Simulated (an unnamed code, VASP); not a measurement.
# Ir in VASP and in the unnamed code

File INCAR:

```
ALGO = Normal
EDIFF = 1E-6
EDIFFG = -0.04
ENCUT = 600
GGA = PS
IBRION = 2
ISIF = 3
ISMEAR = 0
LASPH = T
LCHARG = F
LREAL = F
LWAVE = F
NELM = 80
NSW = 90
PREC = Accurate
SIGMA = 0.1
```

KPOINTS

```
k-points
0
Gamma
  9 9 9
```

POSCAR

```
Ir
1.0
    1.4389505514      0.8307784882      6.9543577242
   -1.4389505514      0.8307784882      6.9543577242
    0.0000000000     -1.6615569764      6.9543577242
Ir
3
Direct
    0.0000000000      0.0000000000      0.0000000000
    0.2222200000      0.2222200000      0.2222200000
    0.7777800000      0.7777800000      0.7777800000
```

Input for the unnamed code:

```yaml
crystal:
  lattice:
    - [1.4389505514, 0.8307784882, 6.9543577242]
    - [-1.4389505514, 0.8307784882, 6.9543577242]
    - [0.0, -1.6615569764, 6.9543577242]
  atoms:
    - { symbol: Ir, position: [0.0, 0.0, 0.0] }
    - { symbol: Ir, position: [0.22222, 0.22222, 0.22222] }
    - { symbol: Ir, position: [0.77778, 0.77778, 0.77778] }
basis:
  ecutwfc: 420
kpoints:
  mp_grid: { grid: [9, 9, 9] }
hamiltonian:
  xc: pbesol
scf:
  occupations: { method: gaussian, width: 0.1 }
  lower_state_search: "off"
output:
  forces: true
  stress: true
  eigenvalues: true
relax:
  adjacent_minimum: "off"
  f_tol: 0.04
  max_steps: 70
  cell: { stress_tol: 0.4 }
```

Alike in both runs: task relaxation of cell and atoms; functional PBEsol; k mesh 9 × 9 × 9; occupations gaussian, width 0.1 eV; no spin polarisation.

|  | VASP | unnamed code |
| --- | --- | --- |
| version | VASP 6.6.1 | unnamed code |
| potentials or method | VASP PAW PBE potentials, release 64 (Ir), cutoff 600 eV | scalar-relativistic, plane waves, PAW |
| valence electrons in the cell | 27 | 51 |

VASP gave:

| Property | Result |
| --- | --- |
| gap on the k mesh at the Fermi level, each at its own relaxed structure (eV) | none |
| relaxed volume (Å³/atom) | 14.11 |
| relaxed length of the cell vector where the two differ most in proportion (Å) | 6.801 |

Q: Estimate the unnamed code's values.

A: gap on the k mesh at the Fermi level, each at its own relaxed structure (eV): none; relaxed volume (Å³/atom): 14.08; relaxed length of the cell vector where the two differ most in proportion (Å): 6.798.

VASP's potentials were made for PBE, not for PBEsol. A gap of «none» marks a metal or a gap that the smearing closes. VASP's potentials hold 27 valence electrons a cell and the unnamed code's 51, so a difference there can come from the potentials and not from the codes.

Neither program's run includes spin-orbit coupling. Noted on VASP's run: the volume moved by over 15 %.
